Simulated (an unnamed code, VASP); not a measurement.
**MnF2 in VASP and in the unnamed code**

```xyz
6
Lattice="4.8509 0.0000 0.0000 0.0000 4.8509 0.0000 0.0000 0.0000 3.3043" Properties=species:S:1:pos:R:3 pbc="T T T"
F     1.4776    1.4776    0.0000
F     0.9479    3.9030    1.6522
F     3.3733    3.3733    0.0000
F     3.9030    0.9479    1.6522
Mn    0.0000    0.0000    0.0000
Mn    2.4255    2.4255    1.6522
```

Alike in both runs: task single point; functional PBE; k mesh 5 × 5 × 7; occupations fermi-dirac, width 0.05 eV; collinear spin.

```csv
,VASP,unnamed code
version,VASP 6.6.1,unnamed code
potentials or method,"VASP PAW PBE potentials, release 64 (F, Mn_pv)","PAW, plane waves, scalar-relativistic"
plane-wave cutoff (eV),520,420
valence electrons in the cell,54,58
```

The unnamed code gave:

| Item | Value |
| --- | --- |
| pressure (GPa) | 3.7 |
| traceless stress, the component that is largest in VASP (GPa) | 0.03 |
| rms of the force components (eV/Å) | 0.038 |
| net moment per atom (μB) | 0.00 |
| size of the moment on the site where the two differ most (μB) | 4.13 |

Problem. What did VASP give for the same quantities?

Solution. Pressure (GPa): 3.7; traceless stress, the component that is largest in VASP (GPa): 0.07; rms of the force components (eV/Å): 0.038; net moment per atom (μB): 0.00; size of the moment on the site where the two differ most (μB): 4.53.

Site moments also hang on the region over which each program counts them. Atom by atom the forces differ by 0.000 eV/Å (rms over components). VASP's potentials hold 54 valence electrons a cell and the unnamed code's 58, so a difference there can come from the potentials and not from the codes. The unnamed code's warnings: stability check not made.

Cost of the runs:

|  | VASP | unnamed code |
| --- | --- | --- |
| wall time | not given | 18 s |
| run on | 1 core | 2 threads |
| processor | Intel Xeon 8481C | Arm Neoverse V1 |
| launch command | `mpirun -np 1 vasp_std > vasp.out` | `dft run input.yaml --threads 2 --pin off --max-ram 5120MiB --backend cpu --events-out ev --progress --plain --runs-dir out` |

Each run was timed once on a host shared with other jobs, which can slow it. A run may also have computed things that aren't shown. The unnamed code was a development build. These times show the scale of the cost.
